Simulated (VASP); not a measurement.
# Hf7MgO15 (a cell with a defect): single point with PBE0

The system is Hf7MgO15 (a cell with a defect).

```xyz
23
Lattice="-3.6048 3.6048 5.2647 3.6048 -3.6048 5.2647 3.6048 3.6048 -5.2647" Properties=species:S:1:pos:R:3 pbc="T T T"
Hf    1.6896    1.9995   -2.8432
Hf    1.5508   -1.7779    2.7947
Hf   -2.2709    1.9044    2.7716
Hf   -0.2492    0.0969   -0.1366
Hf    3.4760    0.1237    0.1235
Hf   -0.1255    3.8000    0.1645
Hf   -0.2589   -0.0339    5.2325
Mg    1.8890    1.9430    2.2808
O     3.2447    1.8173   -1.4176
O     3.7008   -2.4125    3.3233
O     3.2377    1.7841    3.8582
O     1.6671    3.7632   -1.2609
O     1.7744   -0.5242    4.5326
O    -1.7313    2.9597    4.4854
O     1.5439    3.7572    4.1492
O     2.4908   -0.2088    1.9294
O     5.4748    0.2807    1.4896
O     1.8812    3.8822    1.4149
O     2.2829   -0.0594    7.1549
O     0.5117    1.7635    0.7403
O     3.6003    1.9924    1.1773
O     0.0104    5.6379    1.2137
O     0.6194    1.7421    5.7277
```

```json
{"Program": "VASP 6.6.1", "Task": "single point", "Functional": "PBE0", "Potentials or basis": "VASP PAW PBE potentials, release 64 (Hf_pv, Mg, O)", "Cutoff": "520 eV", "k mesh": "1 × 1 × 1", "Occupations": "fermi-dirac, width 0.01 eV", "Spin": "no spin polarisation", "Dipole correction": "no", "Grid for exact exchange (PRECFOCK)": "Fast", "Further INCAR settings": "ALGO = Normal; EDIFF = 1e-06; NBANDS = 98", "Share of exact exchange": "0.25"}
```

```yaml
Pressure: -9.5 GPa
Largest_force: 0.392 eV/Å
```

Forces on the atoms (eV/Å):
```
Hf   0.117 -0.147 -0.019
Hf   0.200 -0.132  0.082
Hf  -0.257 -0.006  0.035
Hf  -0.081  0.012 -0.135
Hf   0.077 -0.046  0.125
Hf  -0.079 -0.045  0.158
Hf  -0.006 -0.266  0.287
Mg   0.164  0.040 -0.111
O    0.004  0.121 -0.081
O    0.099  0.105  0.036
O    0.351  0.085  0.033
O    0.072  0.122  0.053
O   -0.023  0.035 -0.034
O    0.059  0.041 -0.079
O   -0.022  0.258  0.184
O   -0.037 -0.198 -0.191
O   -0.099 -0.104  0.058
O   -0.024  0.148 -0.157
O   -0.082  0.058 -0.081
O   -0.185 -0.071 -0.175
O    0.077  0.055 -0.078
O   -0.139 -0.039 -0.007
O   -0.186 -0.026  0.097
```

Stress tensor (GPa, compression positive):
```
 -9.08  -2.32  -0.88
 -2.32 -10.41  -1.16
 -0.88  -1.16  -8.94
```

Levels at points of the mesh, in eV from the Fermi level:
```csv
k point,band 78,band 79,band 80,band 81,band 82,band 83,band 84,band 85
"(0.00, 0.00, 0.00)",-0.84,-0.67,-0.46,-0.25,5.43,6.69,6.93,7.12
```

Run time: 6.7 min on 1 thread of Intel Xeon 8481C, with other jobs on the host, peak memory 0.48 GiB.

Caveat: the k points lie up to 1.06 Å⁻¹ apart, too coarse for converged energies, forces and pressures; the PAW data sets were made with another functional, which shifts forces and pressure a little; spin-orbit coupling is left out, which moves the levels of the heavy elements.
